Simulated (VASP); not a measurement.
Write the native input for VASP 6.6.1 that does the following.

```
Task                   : single point
Functional             : PBE
Potentials or basis    : VASP PAW PBE potentials, release 64 (Ti_sv, Ge_d)
Cutoff                 : 500 eV
k mesh                 : 6 × 6 × 6
Occupations            : gaussian, width 0.2 eV
Spin                   : no spin polarisation
Dipole correction      : no
Further INCAR settings : ALGO = Normal; EDIFF = 1e-06; NBANDS = 52
```

The structure of Ti6Ge lies in POSCAR:

```
Ti6Ge
1.0
    0.0000000000      3.9645584826      3.9645584826
    3.9645584826      0.0000000000      3.9645584826
    3.9645584826      3.9645584826      0.0000000000
Ti Ge
6 1
Direct
    0.5000000000      0.0000000000      1.0000000000
    0.0000000000      0.5000000000      0.5000000000
    0.0000000000      0.5000000000      1.0000000000
    0.5000000000      1.0000000000      0.5000000000
    0.0000000000      1.0000000000      0.5000000000
    0.5000000000      0.5000000000      1.0000000000
    0.0000000000      1.0000000000      0.0000000000
```

The input as run:

INCAR

```
PREC = Accurate
ENCUT = 500
EDIFF = 1E-6
ISMEAR = 0
SIGMA = 0.2
LREAL = F
LASPH = T
NELM = 120
ALGO = Normal
ISIF = 2
LWAVE = F
LCHARG = F
GGA = PE
NBANDS = 52
GGA_COMPAT = F
```

KPOINTS

```
regular mesh
0
Gamma
  6 6 6
```

Potentials or basis: VASP PAW PBE potentials, release 64 (Ti_sv, Ge_d).

Run with:

```bash
$ cat potpaw_PBE.64/Ti_sv/POTCAR potpaw_PBE.64/Ge_d/POTCAR > POTCAR
$ mpirun -np 1 vasp_std > vasp.out
```

It gave:

| Quantity | Value |
| --- | --- |
| Pressure | -0.1 GPa |
| Band gap on the k mesh | zero (bands 43 and 44 overlap by 0.21 eV) |

It took 3.1 min on 1 thread of Intel Xeon 8481C (shared host), peak memory 0.29 GiB.
